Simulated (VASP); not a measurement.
Set up this calculation in VASP 6.6.1, as the native input.

| Property | Result |
| --- | --- |
| Task | single point |
| Functional | PBEsol |
| Potentials or basis | VASP PAW PBE potentials, release 64 (Si, Cd, N) |
| Cutoff | 520 eV |
| k mesh | 1 × 1 × 1, shifted |
| Occupations | fermi-dirac, width 0.05 eV |
| Spin | collinear spin |
| Dipole correction | no |
| Further INCAR settings | LREAL = Auto; ALGO = Normal; EDIFF = 1e-06; NBANDS = 135; ISYM = 0 |

The structure of CdSi8N12 (a cell with a defect) lies in POSCAR:

```
CdSi8N12
1.0
    7.6247150000      0.0000000000      0.0000000000
   -3.8123570000      6.6031970000      0.0000000000
    0.0000000000      0.0000000000      8.7312990000
Si Cd N
16 2 24
Direct
    0.1630170000      0.7796570000      0.0829590000
    0.1772750000      0.8155720000      0.4168720000
    0.1634300000      0.7799590000      0.7511980000
    0.2295930000      0.4066770000      0.0717820000
    0.2294130000      0.4067520000      0.7623710000
    0.5604840000      0.8029170000      0.0909640000
    0.5960150000      0.8398100000      0.4169260000
    0.5606220000      0.8027890000      0.7433120000
    0.8373640000      0.2203620000      0.2511880000
    0.8369630000      0.2200530000      0.5829390000
    0.8230970000      0.1844370000      0.9172910000
    0.7707920000      0.5933470000      0.2623630000
    0.7709370000      0.5932150000      0.5717690000
    0.4399080000      0.1971200000      0.2431930000
    0.4397290000      0.1971870000      0.5908350000
    0.4043810000      0.1602110000      0.9172300000
    0.2684510000      0.4322950000      0.4170250000
    0.7319650000      0.5677590000      0.9170810000
    0.3031830000      0.6589060000      0.0802970000
    0.3441190000      0.7373400000      0.4158580000
    0.3033940000      0.6590080000      0.7540930000
    0.6972100000      0.3411210000      0.2538710000
    0.6969610000      0.3409630000      0.5800550000
    0.6562810000      0.2627100000      0.9183930000
    0.3323400000      0.0348650000      0.0936030000
    0.3235780000      0.0864270000      0.4170090000
    0.3332660000      0.0352380000      0.7406760000
    0.9748870000      0.2667420000      0.0837960000
    0.9596000000      0.2524000000      0.4171380000
    0.9744520000      0.2672180000      0.7506060000
    0.5925350000      0.5907870000      0.1346180000
    0.6976000000      0.6764390000      0.4170970000
    0.5924580000      0.5904490000      0.6996500000
    0.6680270000      0.9651550000      0.2405600000
    0.6672120000      0.9647510000      0.5934850000
    0.6767730000      0.9135790000      0.9171290000
    0.0255070000      0.7332800000      0.2503590000
    0.0258990000      0.7327930000      0.5835470000
    0.0408070000      0.7476530000      0.9170020000
    0.4078480000      0.4092370000      0.1995200000
    0.4077890000      0.4094350000      0.6344410000
    0.3027590000      0.3235490000      0.9170640000
```

One way to write it, as run:

INCAR

```
PREC = Accurate ; ENCUT = 520
EDIFF = 1E-6 ; ISMEAR = -1
SIGMA = 0.05 ; LREAL = Auto
LASPH = T ; NELM = 200
ALGO = Normal ; ISIF = 2
LWAVE = F ; LCHARG = F
ISPIN = 2 ; MAGMOM = 0 0 0 0 0 0 0 0 0 0 0 0 0 0 0 0 0.2 0.2 0 0.2 0 0 0 0.2 0 0 0 0 0.2 0 0.2 0 0.2 0 0 0 0 0 0.2 0.2 0.2 0
LORBIT = 11 ; GGA = PS
NBANDS = 135 ; ISYM = 0
GGA_COMPAT = F
```

KPOINTS

```
Automatic mesh
0
Gamma
  1 1 1
  0.25 0.25 0.25
```

Potentials or basis: VASP PAW PBE potentials, release 64 (Si, Cd, N).

The run is started by

```console
$ cat potpaw_PBE.64/Si/POTCAR potpaw_PBE.64/Cd/POTCAR potpaw_PBE.64/N/POTCAR > POTCAR
$ mpirun -np 1 vasp_std > vasp.out
```

Results of the run:

```json
{
  "Pressure": "11.3 GPa",
  "Largest force": "0.186 eV/Å",
  "Band gap on the k mesh": "3.26 eV",
  "Net moment": "0.00 μB per cell",
  "Valence electrons inside the program's atomic spheres": "Si 1.70, 1.64, 1.73, 1.68, 1.66 (each value once); Cd 10.51; N 3.97, 3.92, 3.96, 3.88, 3.94, 3.90, 3.84 (each value once)"
}
```

Caveat: the PAW data sets were made with another functional, which shifts forces and pressure a little.

Run time: 25 min on 1 thread of Intel Xeon 8481C, with other jobs on the host, peak memory 1 GiB.
